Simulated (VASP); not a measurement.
A run of VASP 6.6.1:

INCAR

```
PREC     = Accurate       # precision mode
ENCUT    = 520            # plane-wave cutoff, eV
EDIFF    = 1E-7           # SCF threshold, eV
ISMEAR   = -1             # smearing method
SIGMA    = 0.02           # smearing width, eV
LREAL    = F              # projectors in reciprocal space
LASPH    = T              # aspherical terms in the spheres
NELM     = 150            # most SCF steps
ALGO     = Normal         # electronic algorithm
ISIF     = 2              # what is computed and relaxed
LWAVE    = F              # write WAVECAR
LCHARG   = F              # write CHGCAR
LNONCOLLINEAR= T              # non-collinear magnetism
MAGMOM   = 0 0 0 0 0 0    # initial moments
LORBIT   = 11             # projections on sites
LSORBIT  = T              # spin-orbit coupling
GGA_COMPAT= F            
LORBMOM  = T            
GGA      = PE             # functional
NBANDS   = 32             # bands
```

The input KPOINTS:

```
regular mesh
0
Gamma
  6 6 6
```

Contents of POSCAR:

```
TePb
1.0
    0.0000000000      3.2850000000      3.2850000000
    3.2850000000      0.0000000000      3.2850000000
    3.2850000000      3.2850000000      0.0000000000
Pb Te
1 1
Direct
    0.0000000000      0.0000000000      0.0000000000
    0.5000000000      0.5000000000      0.5000000000
```

Potentials or basis: VASP PAW PBE potentials, release 64 (Pb_d, Te).

Launch:

```bash
$ cat potpaw_PBE.64/Pb_d/POTCAR potpaw_PBE.64/Te/POTCAR > POTCAR
$ mpirun -np 1 vasp_ncl > vasp.out
```

Hardware: 1 thread of Intel(R) Xeon(R) Platinum 8488C (Sapphire Rapids), on a shared host.

Question: Estimate the wall time of this run.

Answer: Wall time 78 s on 1 thread of Intel(R) Xeon(R) Platinum 8488C (Sapphire Rapids) (shared host), peak memory 0.41 GiB. Counts: scf iterations 15, k points 16.
